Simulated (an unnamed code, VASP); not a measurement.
## One calculation of GaP, two programs

INCAR

```
ALGO = Normal
EDIFF = 1E-6
ENCUT = 520
GGA = PE
ISIF = 2
ISMEAR = 0
LASPH = T
LCHARG = F
LREAL = F
LWAVE = F
NBANDS = 26
NELM = 80
PREC = Accurate
SIGMA = 0.05
```

KPOINTS

```
k-points
0
Gamma
  9 9 9
```

The input POSCAR:

```
GaP
1.0
    1.8959555981      1.0946304749      6.0339418895
   -1.8959555981      1.0946304749      6.0339418895
    0.0000000000     -2.1892609499      6.0339418895
Ga P
2 2
Direct
    0.4355841032      0.4355841032      0.4355841032
    0.5644158968      0.5644158968      0.5644158968
    0.0575077006      0.0575077006      0.0575077006
    0.9424922994      0.9424922994      0.9424922994
```

Input for the unnamed code:

```yaml
crystal:
  lattice:
    - [1.8959555981, 1.0946304749, 6.0339418895]
    - [-1.8959555981, 1.0946304749, 6.0339418895]
    - [0.0, -2.1892609499, 6.0339418895]
  atoms:
    - { symbol: Ga, position: [0.4355841032, 0.4355841032, 0.4355841032] }
    - { symbol: Ga, position: [0.5644158968, 0.5644158968, 0.5644158968] }
    - { symbol: P, position: [0.0575077006, 0.0575077006, 0.0575077006] }
    - { symbol: P, position: [0.9424922994, 0.9424922994, 0.9424922994] }
basis:
  ecutwfc: 420
kpoints:
  mp_grid: { grid: [9, 9, 9] }
hamiltonian:
  xc: pbe
  pseudopotentials: { kind: paw, paw: { folder: soft_1 } }
scf:
  occupations: { method: gaussian, width: 0.05 }
output:
  forces: true
  stress: true
  eigenvalues: true
```

Alike in both runs: task single point; functional PBE; k mesh 9 × 9 × 9; occupations gaussian, width 0.05 eV; no spin polarisation.

|  | VASP | unnamed code |
| --- | --- | --- |
| version | VASP 6.6.1 | unnamed code |
| potentials or method | VASP PAW PBE potentials, release 64 (Ga_d, P) | scalar-relativistic, plane waves, PAW |
| plane-wave cutoff (eV) | 520 | 420 |
| valence electrons in the cell | 36 | 36 |

|  | VASP | unnamed code | unnamed code less VASP |
| --- | --- | --- | --- |
| gap on the k mesh at the Fermi level (eV) | 0.89 | 0.88 | -0.005 |
| least direct gap on the mesh (eV) | 1.01 | 1.02 | +0.006 |
| pressure (GPa) | 10.9 | 11.1 | +0.12 |
| traceless stress, the component that is largest in VASP (GPa) | 8.37 | 8.48 | +0.115 |
| rms of the force components (eV/Å) | 0.483 | 0.506 | +0.0229 |

Atom by atom the forces differ by 0.024 eV/Å (rms over components). With one functional, cell and mesh, what is left measures potentials, basis and numerics.

How long it took:

|  | unnamed code | VASP |
| --- | --- | --- |
| wall time | 8.8 s | not given |
| run on | 1 thread | 1 core |
| processor | Intel Xeon Platinum 8259CL (Skylake/Cascade Lake) | AMD EPYC 9R45 (Zen 5) |
| launch command | `dft run input.yaml --threads 1 --pin off --max-ram 2048MiB --backend cpu --events-out ev --progress --plain --runs-dir out` | `mpirun -np 1 vasp_std > vasp.out` |

Each time is that of a single run on a host shared with other jobs, which can slow it. A time includes anything else that the run computed. The unnamed code was a development build. These times show the scale of the cost.
